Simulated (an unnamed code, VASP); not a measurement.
One calculation of Ge, two programs

```
CELL_PARAMETERS angstrom
5.93000 0.00000 0.00000
0.00000 5.93000 0.00000
0.00000 0.00000 6.91020
ATOMIC_POSITIONS crystal
Ge 0.09073 0.09073 0.00000
Ge 0.40927 0.59073 0.75000
Ge 0.90927 0.90927 0.50000
Ge 0.59073 0.40927 0.25000
Ge 0.17354 0.36908 0.26191
Ge 0.13092 0.67354 0.01191
Ge 0.82646 0.63092 0.76191
Ge 0.86908 0.32646 0.51191
Ge 0.67354 0.13092 0.98809
Ge 0.63092 0.82646 0.23809
Ge 0.32646 0.86908 0.48809
Ge 0.36908 0.17354 0.73809
```

Change from the starting cell: z stretched by -1 %, ions relaxed.

Alike in both runs: functional PBE; k mesh 8 × 8 × 7; occupations fermi-dirac, width 0.02 eV; no spin polarisation.

The unnamed code relaxed the structure, and its values are those at the end. VASP's run is a single point on that final structure, the one shown.

```csv
,VASP,unnamed code
version,VASP 6.6.1,unnamed code
potentials or method,"VASP PAW PBE potentials, release 64 (Ge_d)","plane-wave PAW, scalar-relativistic"
plane-wave cutoff (eV),520,420
valence electrons in the cell,168,168
```

```tsv
	VASP	unnamed code	unnamed code less VASP
pressure (GPa)	3.6	3.6	0.00
rms of the force components (eV/Å)	0.006	0.005	-0.0005
```

With one functional, cell and mesh, what is left measures potentials, basis and numerics. The unnamed code's warnings: stress scf threshold loose.

Run times:

- unnamed code: 90 s of wall time on 4 threads of an Intel Xeon Platinum 8259CL (Skylake/Cascade Lake), started by `dft run input.yaml --threads 4 --pin off --max-ram 8192MiB --backend cpu --events-out ev --progress --plain --runs-dir out`.

Each time is that of a single run on a host shared with other jobs, which can slow it. The unnamed code's time covers its whole relaxation, of 2 steps. The unnamed code was a development build.
